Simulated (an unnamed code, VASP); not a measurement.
**SnHSeS in VASP and in the unnamed code**

```xyz
4
Lattice="3.6703 0.0000 0.0000 -1.8351 3.1785 0.0000 0.0000 0.0000 20.3330" Properties=species:S:1:pos:R:3 pbc="T T T"
Sn    0.0000    0.0000    5.7468
S     0.0000    2.1190    7.3330
Se    0.0000    2.1190    4.0000
H     4.8937   -0.7063    9.2430
```

Alike in both runs: task single point; functional PBE; dispersion D3(BJ); k mesh 9 × 9 × 1; occupations gaussian, width 0.05 eV; collinear spin.

|  | VASP | unnamed code |
| --- | --- | --- |
| version | VASP 6.6.1 | unnamed code |
| potentials or method | VASP PAW PBE potentials, release 64 (Sn_d, S, Se, H) | scalar-relativistic, plane waves, PAW |
| plane-wave cutoff (eV) | 400 | 420 |
| valence electrons in the cell | 27 | 37 |

The unnamed code gave:

| Item | Value |
| --- | --- |
| gap on the k mesh at the Fermi level (eV) | none |
| rms of the force components (eV/Å) | 0.816 |
| net moment per atom (μB) | 0.17 |
| size of the moment on the site where the two differ most (μB) | 0.31 |
| work function, face that differs most (eV) | 5.04 |

What did VASP give for the same quantities?

gap on the k mesh at the Fermi level (eV): none; rms of the force components (eV/Å): 0.815; net moment per atom (μB): 0.17; size of the moment on the site where the two differ most (μB): 0.18; work function, face that differs most (eV): 5.04.

Site moments also hang on the region over which each program counts them. Atom by atom the forces differ by 0.004 eV/Å (rms over components). A gap of «none» marks a metal or a gap that the smearing closes. VASP's potentials hold 27 valence electrons a cell and the unnamed code's 37, so a difference there can come from the potentials and not from the codes. The unnamed code's warnings: xc potential rough in thin density.

Cost of the runs:

|  | VASP | unnamed code |
| --- | --- | --- |
| wall time | not given | 40 s |
| run on | 1 core | 1 thread |
| processor | virtual AMD Turin | Arm Neoverse V2 |
| launch command | `mpirun -np 1 vasp_std > vasp.out` | `dft run input.yaml --threads 1 --pin off --max-ram 3072MiB --backend cpu --events-out ev --progress --plain --runs-dir out` |

Each run was timed once on a shared host, so it is rough. A time includes anything else that the run computed. The unnamed code was a development build.
